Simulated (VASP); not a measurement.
# B (P-4m2) in VASP: settings compared, part 3 of 3

VASP 6.6.1.

**5. Single point, revPBE**

This run uses another cell than the first one, of 9.43 Å³/atom.

Input file INCAR:

```
PREC     = Accurate       # precision mode
ENCUT    = 500            # plane-wave cutoff, eV
EDIFF    = 1E-6           # SCF threshold, eV
ISMEAR   = 0              # smearing method
SIGMA    = 0.1            # smearing width, eV
LREAL    = False          # projectors in reciprocal space
LASPH    = True           # aspherical terms in the spheres
NELM     = 120            # most SCF steps
ALGO     = Normal         # electronic algorithm
ISIF     = 2              # what is computed and relaxed
LWAVE    = False          # write WAVECAR
LCHARG   = False          # write CHGCAR
GGA      = RE             # functional
NBANDS   = 16             # bands
GGA_COMPAT= False
```

Input file KPOINTS:

```
regular mesh
0
Gamma
  12 12 10
```

Input file POSCAR:

```
B
1.0
    3.3118533120      0.0000000000      0.0000000000
    0.0000000000      3.3118533120      0.0000000000
    0.0000000000      0.0000000000      4.2981112220
B
5
Direct
    0.0000000000      0.2511942644      0.6587216528
    0.2511942644      0.0000000000      0.3412783472
    0.7488057356      0.0000000000      0.3412783472
    0.0000000000      0.7488057356      0.6587216528
    0.0000000000      0.0000000000      0.0000000000
```

Potentials or basis: VASP PAW PBE potentials, release 64 (B).

On the command line:

```sh
cat potpaw_PBE.64/B/POTCAR > POTCAR
mpirun -np 1 vasp_std > vasp.out
```

OUTCAR:

```text
PREC = Accurate
   ENCUT = 500
   EDIFF = 1E-6
   ISMEAR = 0
   LREAL = False
   LASPH = True
   NELM = 120
   ISIF = 2
   GGA = RE

 ion  position               nearest neighbor table
   1  0.000  0.251  0.659-   4 1.65   4 1.66   5 1.69   3 1.80   2 1.80
   2  0.251  0.000  0.341-   3 1.65   3 1.66   5 1.69   1 1.80   4 1.80
   3  0.749  0.000  0.341-   2 1.65   2 1.66   5 1.69   4 1.80   1 1.80
   4  0.000  0.749  0.659-   1 1.65   1 1.66   5 1.69   3 1.80   2 1.80
   5  0.000  0.000  0.000-   1 1.69   2 1.69   3 1.69   4 1.69

  LATTYP: Found a simple tetragonal cell.
 ALAT       =     3.3118533120
 C/A-ratio  =     1.2977963747

  Lattice vectors:

 A1 = (   3.3118533120,   0.0000000000,   0.0000000000)
 A2 = (   0.0000000000,   3.3118533120,   0.0000000000)
 A3 = (   0.0000000000,   0.0000000000,   4.2981112220)

Analysis of symmetry for initial positions (statically):
=====================================================================
 Subroutine PRICEL returns:
 Original cell was already a primitive cell.
[... 179 lines left out ...]
 cond. band min:       3.9871516692   @ k =   0.1667   0.0000   0.0000
 fundamental gap:      0.0502949061
 Fermi energy:         3.9656833275

 k-point     1 :       0.0000    0.0000    0.0000
  band No.  band energies     occupation
      1     -11.0839      2.00000
      2      -5.2463      2.00000
      3      -4.3890      2.00000
      4      -1.6057      2.00000
      5      -0.6925      2.00000
      6       0.6350      2.00000
[... 433 lines left out ...]
      3      -4.2949      2.00000
      4      -3.6737      2.00000
      5      -2.6484      2.00000
      6       1.3380      2.00000
[... 8 lines left out ...]
     15      15.3660      0.00000
     16      16.8508      0.00000

 [... further k-points ...]

------------------------ aborting loop because EDIFF is reached ----------------------------------------

  FORCE on cell =-STRESS in cart. coord.  units (eV):
  Direction    XX          YY          ZZ          XY          YZ          ZX
  --------------------------------------------------------------------------------------
  -------------------------------------------------------------------------------------
  Total        0.6773119      0.6773119      0.7825822      0.0000000      0.0000000      0.0000000
  in kB       23.0186296     23.0186296     26.5962701      0.0000000      0.0000000      0.0000000
  external PRESSURE =      24.2111764 kB  Pullay stress =       0.0000000 kB

 VOLUME and BASIS-vectors are now :
 -----------------------------------------------------------------------------
  energy-cutoff  :      500.00
  volume of cell :       47.14
      direct lattice vectors                 reciprocal lattice vectors
     3.311853312  0.000000000  0.000000000     0.301945740  0.000000000  0.000000000
     0.000000000  3.311853312  0.000000000     0.000000000  0.301945740  0.000000000
     0.000000000  0.000000000  4.298111222     0.000000000  0.000000000  0.232660336

 POSITION                                       TOTAL-FORCE (eV/Angst)
 -----------------------------------------------------------------------------------
      0.00000      0.83192      2.83126         0.000000      0.088416     -0.000297
      0.83192      0.00000      1.46685         0.088416     -0.000000      0.000297
      2.47993      0.00000      1.46685        -0.088416     -0.000000      0.000297
      0.00000      2.47993      2.83126         0.000000     -0.088416     -0.000297
      0.00000      0.00000      0.00000         0.000000     -0.000000      0.000000
 -----------------------------------------------------------------------------------
    total drift:                               -0.000000      0.000000     -0.000000

  FREE ENERGIE OF THE ION-ELECTRON SYSTEM (eV)
  ---------------------------------------------------
  free  energy   TOTEN  =       -29.4189497622 eV

  energy  without entropy=      -29.4152906819  energy(sigma->0) =      -29.41712022
```

OSZICAR:

```text
N       E                     dE             d eps       ncg     rms          rms(c)
DAV:   1     0.191377113046E+02    0.19138E+02   -0.63313E+03  5376   0.784E+02
DAV:   2    -0.297907511813E+02   -0.48928E+02   -0.45006E+02  7120   0.157E+02
DAV:   3    -0.312982355435E+02   -0.15075E+01   -0.14986E+01  7528   0.243E+01
DAV:   4    -0.313058243047E+02   -0.75888E-02   -0.75880E-02  6560   0.194E+00
DAV:   5    -0.313058943964E+02   -0.70092E-04   -0.70090E-04  7624   0.178E-01    0.715E+00
DAV:   6    -0.298701984744E+02    0.14357E+01   -0.12153E+00  6904   0.620E+00    0.403E+00
DAV:   7    -0.294360612272E+02    0.43414E+00   -0.68195E-01  7256   0.464E+00    0.135E+00
DAV:   8    -0.294154462292E+02    0.20615E-01   -0.87564E-02  7280   0.173E+00    0.432E-01
DAV:   9    -0.294183410124E+02   -0.28948E-02   -0.72268E-03  6472   0.533E-01    0.833E-02
DAV:  10    -0.294187858785E+02   -0.44487E-03   -0.58388E-04  7224   0.151E-01    0.348E-02
DAV:  11    -0.294189301054E+02   -0.14423E-03   -0.17424E-04  6752   0.809E-02    0.112E-02
DAV:  12    -0.294189470584E+02   -0.16953E-04   -0.21165E-05  7248   0.294E-02    0.491E-03
DAV:  13    -0.294189496772E+02   -0.26188E-05   -0.32855E-06  6864   0.110E-02    0.777E-04
DAV:  14    -0.294189497622E+02   -0.85060E-07   -0.84042E-08  5144   0.189E-03
   1 F= -.29418950E+02 E0= -.29417120E+02  d E =-.365908E-02
```

It took 68 s on 1 thread of Intel Xeon 8481C, shared host; peak memory 0.21 GiB.

What came out:

* Free energy: -29.4189 eV
* Pressure: 2.4 GPa
* Largest force: 0.088 eV/Å
* Band gap on the k mesh: zero (an odd number of electrons rules out a gap without spin polarisation)

Forces on the atoms (eV/Å):
```
B    0.000  0.088  0.000
B    0.088  0.000  0.000
B   -0.088  0.000  0.000
B    0.000 -0.088  0.000
B    0.000  0.000  0.000
```

Caveat: the PAW data sets were made with another functional, which shifts forces and pressure a little; an odd number of electrons without spin polarisation forces a metal; a magnetic or distorted state may lie lower.

**6. The runs side by side**

| task | level | cell | k mesh | gap on the mesh (eV) | pressure (GPa) | largest force (eV/Å) |
| --- | --- | --- | --- | --- | --- | --- |
| relaxation of cell and atoms | PBE | relaxed from a = 3.322, b = 3.322, c = 4.285 Å, 5 atoms, atomic positions A | 6 × 6 × 4 | none | -0.3 | 0.02 |
| single point | PBE | a = 3.309, b = 3.309, c = 4.305 Å, 5 atoms, atomic positions B | 6 × 6 × 4 | none | 0.1 | 0.02 |
| single point | PBE | a = 3.763, b = 3.763, c = 3.495 Å, 5 atoms, atomic positions C | 4 × 4 × 6 | none | 13.5 | 3.22 |
| single point | revPBE | a = 3.312, b = 3.312, c = 4.298 Å, 5 atoms, atomic positions D | 12 × 12 × 10 | none | 2.4 | 0.09 |

Alike in all rows: potentials or basis VASP PAW PBE potentials, release 64 (B); no spin polarisation; cutoff (eV) 500; smearing gaussian 0.1 eV.

Caveats: some runs use coarse meshes; an odd number of electrons without spin polarisation forces a metal; a magnetic or distorted state may lie lower; the PAW data sets were made with another functional, which shifts forces and pressure a little (at least some runs).

Total energies depend on the potentials used, so only differences within one code and one set of settings carry meaning.

The gap in the log of VASP goes by the Fermi energy; the results here count the filled bands.